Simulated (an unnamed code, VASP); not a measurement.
Two plane-wave programs on BAs

```xyz
2
Lattice="0.0000 2.4047 2.4047 2.4047 0.0000 2.4047 2.4047 2.4047 0.0000" Properties=species:S:1:pos:R:3 pbc="T T T"
B     3.6070    3.6070    3.6070
As    0.0000    0.0000    0.0000
```

Alike in both runs: task single point; functional HSE06; k mesh 6 × 6 × 6; occupations fermi-dirac, width 0.01 eV; no spin polarisation.

|  | VASP | unnamed code |
| --- | --- | --- |
| version | VASP 6.6.1 | unnamed code |
| potentials or method | VASP PAW PBE potentials, release 64 (B, As) | plane-wave PAW DFT |
| plane-wave cutoff (eV) | 420 | 420 |
| valence electrons in the cell | 8 | 18 |

|  | VASP | unnamed code | unnamed code less VASP |
| --- | --- | --- | --- |
| gap on the k mesh at the Fermi level (eV) | 1.96 | 1.95 | -0.007 |

VASP's potentials hold 8 valence electrons a cell and the unnamed code's 18, so a difference there can come from the potentials and not from the codes.

Run times:

- unnamed code: 4.8 s of wall time on 1 NVIDIA H100 GPU, with 2 threads of an AMD EPYC 7R13 (Zen 3).

Each run was timed once on a host shared with other jobs, which can slow it. A time includes anything else that the run computed. The unnamed code was a development build.
